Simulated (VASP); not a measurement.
# InAs (F-43m) in VASP: settings compared

The runs below take InAs through single point, with PBE-based screened hybrid with 15 % exact exchange, PBE-based screened hybrid with 75 % exact exchange, PBE-based global hybrid with 35 % exact exchange.

Everything below comes from runs of VASP 6.6.1. Logs are shortened: lines on timing, memory, paths and dates and some standing lists are left out, and cuts for length are marked.

### Step 1. The cell of the first run

Symmetry: F-43m, No. 216, cubic system. Conventional cell: a = 6.109 Å, b = 6.109 Å, c = 6.109 Å, α = 90.00°, β = 90.00°, γ = 90.00°. In (site symmetry -43m) has 4 As at 2.65 Å within 3.5 Å. Within 3.5 Å of As (site symmetry -43m) lie 4 In at 2.65 Å.

### Step 2. Single point, PBE-based screened hybrid with 15 % exact exchange

The input, POSCAR:

```
InAs
1.0
    0.0000000000      3.0545915928      3.0545915928
    3.0545915928      0.0000000000      3.0545915928
    3.0545915928      3.0545915928      0.0000000000
In As
1 1
Direct
    0.0000000000      0.0000000000      0.0000000000
    0.2500000000      0.2500000000      0.2500000000
```

The input, INCAR.step1:

```
SYSTEM = InAs
ALGO     = Normal         ! electronic algorithm
EDIFF    = 1E-5           ! SCF threshold, eV
ENCUT    = 520            ! plane-wave cutoff, eV
GGA      = PE             ! functional
ISIF     = 2              ! what is computed and relaxed
ISMEAR   = -1             ! smearing method
LASPH    = .True.         ! aspherical terms in the spheres
LCHARG   = .False.        ! write CHGCAR
LREAL    = .False.        ! projectors in reciprocal space
LWAVE    = .True.         ! write WAVECAR
NBANDS   = 16             ! bands
NELM     = 60             ! most SCF steps
PREC     = Accurate       ! precision mode
SIGMA    = 0.02           ! smearing width, eV
```

The input, INCAR.step2:

```
SYSTEM = InAs
AEXX     = 0.15           ! exact-exchange fraction
ALGO     = Normal         ! electronic algorithm
EDIFF    = 1E-7           ! SCF threshold, eV
ENCUT    = 520            ! plane-wave cutoff, eV
GGA      = PE             ! functional
HFSCREEN = 0.3            ! screening, 1/A
ISIF     = 2              ! what is computed and relaxed
ISMEAR   = -1             ! smearing method
ISTART   = 1            
LASPH    = .True.         ! aspherical terms in the spheres
LCHARG   = .False.        ! write CHGCAR
LHFCALC  = .True.         ! exact exchange
LREAL    = .False.        ! projectors in reciprocal space
LWAVE    = .False.        ! write WAVECAR
NBANDS   = 16             ! bands
NELM     = 60             ! most SCF steps
PREC     = Accurate       ! precision mode
PRECFOCK = Normal       
SIGMA    = 0.02           ! smearing width, eV
```

The input, KPOINTS:

```
k-points
0
Gamma
  4 4 4
  0 0 0
```

Potentials or basis: VASP PAW PBE potentials, release 64 (In_d, As).

Command:

```
> cat potpaw_PBE.64/In_d/POTCAR potpaw_PBE.64/As/POTCAR > POTCAR
> cp INCAR.step1 INCAR
> mpirun -np 1 vasp_std > vasp.out
> cp INCAR.step2 INCAR
> mpirun -np 1 vasp_std > vasp.out
```

OUTCAR:

```text
SYSTEM = InAs
   AEXX = 0.15
   EDIFF = 1E-7
   ENCUT = 520
   GGA = PE
   HFSCREEN = 0.3
   ISIF = 2
   ISMEAR = -1
   ISTART = 1
   LASPH = .True.
   LHFCALC = .True.
   LREAL = .False.
   NELM = 60
   PREC = Accurate
   PRECFOCK = Normal

 ion  position               nearest neighbor table
   1  0.000  0.000  0.000-   2 2.65   2 2.65   2 2.65   2 2.65
   2  0.250  0.250  0.250-   1 2.65   1 2.65   1 2.65   1 2.65

  LATTYP: Found a face centered cubic cell.
 ALAT       =     6.1091831856

  Lattice vectors:

 A1 = (   0.0000000000,   3.0545915928,   3.0545915928)
 A2 = (   3.0545915928,   0.0000000000,   3.0545915928)
 A3 = (   3.0545915928,   3.0545915928,   0.0000000000)

Analysis of symmetry for initial positions (statically):
=====================================================================
 Subroutine PRICEL returns:
 Original cell was already a primitive cell.

 Routine SETGRP: Setting up the symmetry group for a
 face centered cubic supercell.

 Subroutine GETGRP returns: Found 24 space group operations
 (whereof 24 operations were pure point group operations)
 out of a pool of 48 trial point group operations.

The static configuration has the point symmetry T_d .

Analysis of symmetry for dynamics (positions and initial velocities):
=====================================================================
 Subroutine PRICEL returns:
 Original cell was already a primitive cell.

 Routine SETGRP: Setting up the symmetry group for a
 face centered cubic supercell.

 Subroutine GETGRP returns: Found 24 space group operations
 (whereof 24 operations were pure point group operations)
 out of a pool of 48 trial point group operations.

The dynamic configuration has the point symmetry T_d .

 Subroutine INISYM returns: Found 24 space group operations
 (whereof 24 operations are pure point group operations),
 and found     1 'primitive' translations

----------------------------------------------------------------------------------------

                                     Primitive cell

  volume of cell :      57.0019

  direct lattice vectors                    reciprocal lattice vectors
     0.000000000  3.054591593  3.054591593    -0.163688004  0.163688004  0.163688004
     3.054591593  0.000000000  3.054591593     0.163688004 -0.163688004  0.163688004
     3.054591593  3.054591593  0.000000000     0.163688004  0.163688004 -0.163688004

  length of vectors
     4.319844858  4.319844858  4.319844858     0.283515939  0.283515939  0.283515939

  position of ions in fractional coordinates (direct lattice)
     0.000000000  0.000000000  0.000000000
     0.250000000  0.250000000  0.250000000

  ion indices of the primitive-cell ions
   primitive index   ion index
                 1           1
                 2           2

----------------------------------------------------------------------------------------

 KPOINTS: k-points

Automatic generation of k-mesh.
 Grid dimensions read from file:
 generate k-points for:    4    4    4

 Generating k-lattice:

  Cartesian coordinates                     Fractional coordinates (reciprocal lattice)
    -0.040922001  0.040922001  0.040922001     0.250000000  0.000000000  0.000000000
     0.040922001 -0.040922001  0.040922001     0.000000000  0.250000000  0.000000000
     0.040922001  0.040922001 -0.040922001     0.000000000  0.000000000  0.250000000

  Length of vectors
     0.070878985  0.070878985  0.070878985

  Shift w.r.t. Gamma in fractional coordinates (k-lattice)
     0.000000000  0.000000000  0.000000000

 Subroutine IBZKPT returns following result:
 ===========================================

 Found      8 irreducible k-points:

 Following reciprocal coordinates:
            Coordinates               Weight
  0.000000  0.000000  0.000000      1.000000
  0.250000  0.000000  0.000000      8.000000
  0.500000  0.000000  0.000000      4.000000
  0.250000  0.250000  0.000000      6.000000
  0.500000  0.250000  0.000000     24.000000
 -0.250000  0.250000  0.000000     12.000000
  0.500000  0.500000  0.000000      3.000000
 -0.250000  0.500000  0.250000      6.000000
   k-points           NKPTS =      8   k-points in BZ     NKDIM =     64   number of bands    NBANDS=     16
   number of dos      NEDOS =    301   number of ions     NIONS =      2
   total plane-waves  NPLWV =  32768
   dimension x,y,z NGX =    32 NGY =   32 NGZ =   32
   dimension x,y,z NGXF=    64 NGYF=   64 NGZF=   64
   ions per type =               1   1
   NGX,Y,Z   is equivalent  to a cutoff of  12.31, 12.31, 12.31 a.u.
   NGXF,Y,Z  is equivalent  to a cutoff of  24.63, 24.63, 24.63 a.u.
 SYSTEM =  InAs
   PREC   = accura    normal or accurate (medium, high low for compatibility)
   ISTART =      1    job   : 0-new  1-cont  2-samecut
   ICHARG =      0    charge: 1-file 2-atom 10-const
   ISPIN  =      1    spin polarized calculation?
   LNONCOLLINEAR =      F non collinear calculations
   LSORBIT =      F    spin-orbit coupling
   LASPH  =      T    aspherical Exc in radial PAW
   ENCUT  =  520.0 eV  38.22 Ry    6.18 a.u.   8.03  8.03  8.03*2*pi/ulx,y,z
   NELM   =     60;   NELMIN=  2; NELMDL=  0     # of ELM steps
   EDIFF  = 0.1E-06   stopping-criterion for ELM
   LREAL  =      F    real-space projection
   EDIFFG = 0.1E-05   stopping-criterion for IOM
   NSW    =      0    number of steps for IOM
   IBRION =     -1    ionic relax: 0-MD 1-quasi-New 2-CG
   NFREE  =      0    steps in history (QN), initial steepest desc. (CG)
   ISIF   =      2    stress and relaxation
   ISYM   =      3    0-nonsym 1-usesym 2-fastsym
   POTIM  = 0.5000    time-step for ionic-motion
   TEBEG  =    0.0;   TEEND  =   0.0 temperature during run
   PSTRESS=    0.0 pullay stress
   NELECT =      18.0000    total number of electrons
   NUPDOWN=      -1.0000    fix difference up-down
   EMIN   =  10.00;   EMAX   =-10.00  energy-range for DOS
   EFERMI =   0.00;   METHOD = LEGACY
   ISMEAR =    -1;   SIGMA  =   0.02  broadening in eV -4-tet -1-fermi 0-gaus
   EFERMI_NEDOS =   21; number of points for ismear=-14 and -15
   IALGO  =     38    algorithm
   IMIX   =      1    mixing-type and parameters
     AMIX     =   0.40;   BMIX     =  1.00
     AMIX_MAG =   1.60;   BMIX_MAG =  1.00
  volume/ion in A,a.u.               =      28.50       192.33
  Fermi-wavevector in a.u.,A,eV,Ry     =   1.114814  2.106693 16.909468  1.242811
  Thomas-Fermi vector in A             =   2.251413
   LORBIT       =      0    0 simple, 1 ext, 2 COOP (PROOUT), +10 PAW based schemes
   GGA     = PE    functional components
   LHFCALC =     T    Hartree Fock is set to
   PRECFOCK=normal    Normal, Fast or Accurate (Low or Medium for compatibility)
   ENCUT4O =  -1.0   cutoff for four orbital integrals eV
   NKREDX  =     1    reduce k-point grid by
   NKREDY  =     1    reduce k-point grid by
   NKREDZ  =     1    reduce k-point grid by
   AEXX    =    0.1500 exact exchange contribution
   HFSCREEN=    0.3000 screening length (either q_TF or 0.3 A-1)
   HFSCREENC=   0.3000 screening length for correlation (either q_TF or 0.3 A-1)
   ENCUTFOCK=  -1.0 apply spherical cutoff to Coloumb kernel
   IVDW    =     0    specifies the selected vdW correction
   LEPSILON=     F    determine dielectric tensor
   LRPA    =     F    only Hartree local field effects (RPA)
 non-spin polarized calculation
  energy-cutoff  :      520.00
  volume of cell :       57.00
 maximum number of plane-waves:      1572
  NGX = 28; NGY = 28; NGZ = 28

 number of electron      17.9999996 magnetization

 Free energy of the ion-electron system (eV)
  ---------------------------------------------------
  ext. energy  EPLUGINS =         0.00000000
  ---------------------------------------------------
  free energy    TOTEN  =        -8.29802912 eV

  energy without entropy =       -8.29669820  energy(sigma->0) =       -8.29736366

 E-fermi :   4.0602     XC(G=0):  -8.1359

 val. band max:        4.0438546026   @ k =   0.0000   0.0000   0.0000
 cond. band min:       5.2386370977   @ k =   0.5000   0.0000   0.0000
 fundamental gap:      1.1947824951
 Fermi energy:         4.0601977255

 k-point     1 :       0.0000    0.0000    0.0000
  band No.  band energies     occupation
      1     -11.3005      2.00000
      2     -11.3005      2.00000
      3     -11.3005      2.00000
      4     -11.1841      2.00000
      5     -11.1841      2.00000
      6      -8.2477      2.00000
[... 8 lines left out ...]
     15      14.0512      0.00000
     16      14.0512      0.00000

 k-point     2 :       0.2500    0.0000    0.0000
  band No.  band energies     occupation
      1     -11.3530      2.00000
      2     -11.2839      2.00000
      3     -11.2839      2.00000
      4     -11.1830      2.00000
      5     -11.1830      2.00000
      6      -7.6483      2.00000
[... 8 lines left out ...]
     15      12.9390      0.00000
     16      12.9390      0.00000

 k-point     3 :       0.5000    0.0000    0.0000
  band No.  band energies     occupation
      1     -11.4013      2.00000
      2     -11.2718      2.00000
      3     -11.2718      2.00000
      4     -11.1771      2.00000
      5     -11.1771      2.00000
      6      -6.7945      2.00000
[... 8 lines left out ...]
     15      15.1685      0.00000
     16      15.1685      0.00000

 k-point     4 :       0.2500    0.2500    0.0000
  band No.  band energies     occupation
      1     -11.3849      2.00000
      2     -11.2647      2.00000
      3     -11.2647      2.00000
      4     -11.1990      2.00000
      5     -11.1740      2.00000
      6      -7.4477      2.00000
[... 8 lines left out ...]
     15      14.7315      0.00000
     16      15.3927      0.00000

 k-point     5 :       0.5000    0.2500    0.0000
  band No.  band energies     occupation
      1     -11.4228      2.00000
      2     -11.2554      2.00000
      3     -11.2481      2.00000
      4     -11.1975      2.00000
      5     -11.1724      2.00000
      6      -6.5627      2.00000
[... 8 lines left out ...]
     15      15.4259      0.00000
     16      15.9072      0.00000

 k-point     6 :      -0.2500    0.2500    0.0000
  band No.  band energies     occupation
      1     -11.3997      2.00000
      2     -11.2659      2.00000
      3     -11.2633      2.00000
      4     -11.1856      2.00000
      5     -11.1819      2.00000
      6      -6.8734      2.00000
[... 8 lines left out ...]
     15      14.1502      0.00000
     16      15.9742      0.00000

 k-point     7 :       0.5000    0.5000    0.0000
  band No.  band energies     occupation
      1     -11.4556      2.00000
      2     -11.2276      2.00000
      3     -11.2276      2.00000
      4     -11.2169      2.00000
      5     -11.1640      2.00000
      6      -6.2506      2.00000
[... 8 lines left out ...]
     15      15.9437      0.00000
     16      16.5816      0.00000

 k-point     8 :      -0.2500    0.5000    0.2500
  band No.  band energies     occupation
      1     -11.4338      2.00000
      2     -11.2556      2.00000
      3     -11.2330      2.00000
      4     -11.1978      2.00000
      5     -11.1763      2.00000
      6      -6.2056      2.00000
[... 8 lines left out ...]
     15      16.0559      0.00000
     16      16.1407      0.00000

------------------------ aborting loop because EDIFF is reached ----------------------------------------

  FORCE on cell =-STRESS in cart. coord.  units (eV):
  Direction    XX          YY          ZZ          XY          YZ          ZX
  --------------------------------------------------------------------------------------
  -------------------------------------------------------------------------------------
  Total        0.4906497      0.4906497      0.4906497      0.0000000      0.0000000     -0.0000000
  in kB       13.7909033     13.7909033     13.7909033      0.0000000      0.0000000     -0.0000000
  external PRESSURE =      13.7909033 kB  Pullay stress =       0.0000000 kB

 VOLUME and BASIS-vectors are now :
 -----------------------------------------------------------------------------
  energy-cutoff  :      520.00
  volume of cell :       57.00
      direct lattice vectors                 reciprocal lattice vectors
     0.000000000  3.054591593  3.054591593    -0.163688004  0.163688004  0.163688004
     3.054591593  0.000000000  3.054591593     0.163688004 -0.163688004  0.163688004
     3.054591593  3.054591593  0.000000000     0.163688004  0.163688004 -0.163688004

 POSITION                                       TOTAL-FORCE (eV/Angst)
 -----------------------------------------------------------------------------------
      0.00000      0.00000      0.00000        -0.000000     -0.000000     -0.000000
      1.52730      1.52730      1.52730         0.000000      0.000000      0.000000
 -----------------------------------------------------------------------------------
    total drift:                                0.000016      0.000019      0.000017

  FREE ENERGIE OF THE ION-ELECTRON SYSTEM (eV)
  ---------------------------------------------------
  free  energy   TOTEN  =        -8.2980291186 eV

  energy  without entropy=       -8.2966982001  energy(sigma->0) =       -8.29736366
```

Wall time 7.7 min (1 thread of Intel Xeon Platinum 8488C (Sapphire Rapids), shared host); peak memory 0.29 GiB.

Results:

```yaml
Free_energy: -8.2980 eV
Pressure: 1.4 GPa
Band_gap_on_the_k_mesh: zero (filled and empty bands touch)
```

Caveat: the k points lie up to 0.45 Å⁻¹ apart; the PAW data sets were made with another functional, which shifts forces and pressure a little; spin-orbit coupling is left out, which moves the levels of the heavy elements.

### Step 3. Single point, PBE-based screened hybrid with 75 % exact exchange

POSCAR is that of step 2.

The input, INCAR.step1:

```
SYSTEM = InAs
ALGO = Normal
EDIFF = 1E-5
ENCUT = 520
GGA = PE
ISIF = 2
ISMEAR = -1
LASPH = .TRUE.
LREAL = .FALSE.
LWAVE = .TRUE.
NBANDS = 16
NELM = 80
PREC = Accurate
SIGMA = 0.02
```

The input, INCAR.step2:

```
SYSTEM = InAs
AEXX = 0.75
ALGO = Normal
EDIFF = 1E-6
ENCUT = 520
GGA = PE
HFSCREEN = 0.3
ISIF = 2
ISMEAR = -1
ISTART = 1
LASPH = .TRUE.
LCHARG = .TRUE.
LELF = .TRUE.
LHFCALC = .TRUE.
LREAL = .FALSE.
LVHAR = .TRUE.
LWAVE = .FALSE.
NBANDS = 16
NELM = 80
PREC = Accurate
PRECFOCK = Normal
SIGMA = 0.02
```

The input, KPOINTS:

```
k-points
0
G
  4 4 4
  0 0 0
```

Potentials or basis: VASP PAW PBE potentials, release 64 (In_d, As).

Command:

```
> cat potpaw_PBE.64/In_d/POTCAR potpaw_PBE.64/As/POTCAR > POTCAR
> cp INCAR.step1 INCAR
> mpirun -np 1 vasp_std > vasp.out
> cp INCAR.step2 INCAR
> mpirun -np 1 vasp_std > vasp.out
```

It took 10 min on 1 thread of Intel Xeon Platinum 8488C (Sapphire Rapids), shared host; peak memory 0.29 GiB.

It converged, with:

| Property | Result |
| --- | --- |
| Free energy | -11.7094 eV |
| Pressure | -3.3 GPa |
| Band gap on the k mesh | 1.72 eV |

Levels at points of the mesh, in eV from the valence-band top:
| k point | band 5 | band 6 | band 7 | band 8 | band 9 | band 10 | band 11 | band 12 | band 13 | band 14 |
| --- | --- | --- | --- | --- | --- | --- | --- | --- | --- | --- |
| (0.00, 0.00, 0.00) | -19.04 | -14.64 | 0.00 | 0.00 | 0.00 | 1.72 | 5.81 | 5.81 | 5.81 | 9.78 |
| (0.50, 0.00, 0.00) | -19.03 | -12.91 | -6.58 | -1.10 | -1.10 | 2.75 | 6.57 | 6.57 | 8.86 | 11.50 |
| (0.50, 0.50, 0.00) | -19.02 | -12.24 | -6.66 | -2.62 | -2.62 | 3.04 | 3.73 | 11.76 | 12.09 | 12.09 |

Caveat: the k points lie up to 0.45 Å⁻¹ apart; the PAW data sets were made with another functional, which shifts forces and pressure a little; spin-orbit coupling is left out, which moves the levels of the heavy elements.

### Step 4. Single point, PBE-based global hybrid with 35 % exact exchange

POSCAR is that of step 3.

The input, INCAR.step1:

```
  PREC = Accurate
  ENCUT = 520
  EDIFF = 1E-5
  ISMEAR = -1
  SIGMA = 0.02
  LREAL = F
  LASPH = T
  NELM = 60
  ALGO = Normal
  ISIF = 2
  LWAVE = T
  LCHARG = F
  NBANDS = 16
  GGA = PE
```

The input, INCAR.step2:

```
  PREC = Accurate
  ENCUT = 520
  EDIFF = 1E-7
  ISMEAR = -1
  SIGMA = 0.02
  LREAL = F
  LASPH = T
  NELM = 60
  ALGO = Normal
  ISIF = 2
  LWAVE = F
  LCHARG = F
  GGA = PE
  LHFCALC = T
  AEXX = 0.35
  PRECFOCK = Normal
  NBANDS = 16
  ISTART = 1
```

The input, KPOINTS:

```
Automatic mesh
0
Gamma
  4 4 4
```

Command:

```
> cat potpaw_PBE.64/In_d/POTCAR potpaw_PBE.64/As/POTCAR > POTCAR
> cp INCAR.step1 INCAR
> mpirun -np 1 vasp_std > vasp.out
> cp INCAR.step2 INCAR
> mpirun -np 1 vasp_std > vasp.out
```

Wall time 14 min (1 thread of Intel Xeon Platinum 8488C (Sapphire Rapids), shared host); peak memory 0.19 GiB.

The run converged. Its results:

| Item | Value |
| --- | --- |
| Free energy | -11.0613 eV |
| Pressure | -1.2 GPa |
| Band gap on the k mesh | 1.70 eV |

Levels at points of the mesh, in eV from the valence-band top:
| k point | band 7 | band 8 | band 9 | band 10 | band 11 | band 12 |
| --- | --- | --- | --- | --- | --- | --- |
| (0.00, 0.00, 0.00) | 0.00 | 0.00 | 0.00 | 1.70 | 6.00 | 6.00 |
| (0.50, 0.00, 0.00) | -6.35 | -1.07 | -1.07 | 2.89 | 6.79 | 6.79 |
| (0.50, 0.50, 0.00) | -6.43 | -2.52 | -2.52 | 3.41 | 4.02 | 11.60 |

Caveat: the k points lie up to 0.45 Å⁻¹ apart; the PAW data sets were made with another functional, which shifts forces and pressure a little; spin-orbit coupling is left out, which moves the levels of the heavy elements.

### Step 5. Summary

```csv
level,share of exact exchange,screening parameter,gap on the mesh (eV),pressure (GPa)
PBE-based screened hybrid with 15 % exact exchange,0.15,0.3 1/Å,none,1.4
PBE-based screened hybrid with 75 % exact exchange,0.75,0.3 1/Å,1.72,-3.3
PBE-based global hybrid with 35 % exact exchange,0.35,-,1.70,-1.2
```

Alike in all rows: task single point; potentials or basis VASP PAW PBE potentials, release 64 (In_d, As); no spin polarisation; cell as given; k mesh 4 × 4 × 4; cutoff (eV) 520; smearing fermi-dirac 0.02 eV.

Caveats: all runs use coarse meshes; the PAW data sets were made with another functional, which shifts forces and pressure a little; spin-orbit coupling is left out, which moves the levels of the heavy elements.

Absolute energies hang on the potentials; compare differences alone.

The gap in the log of VASP goes by the Fermi energy; the results here count the filled bands.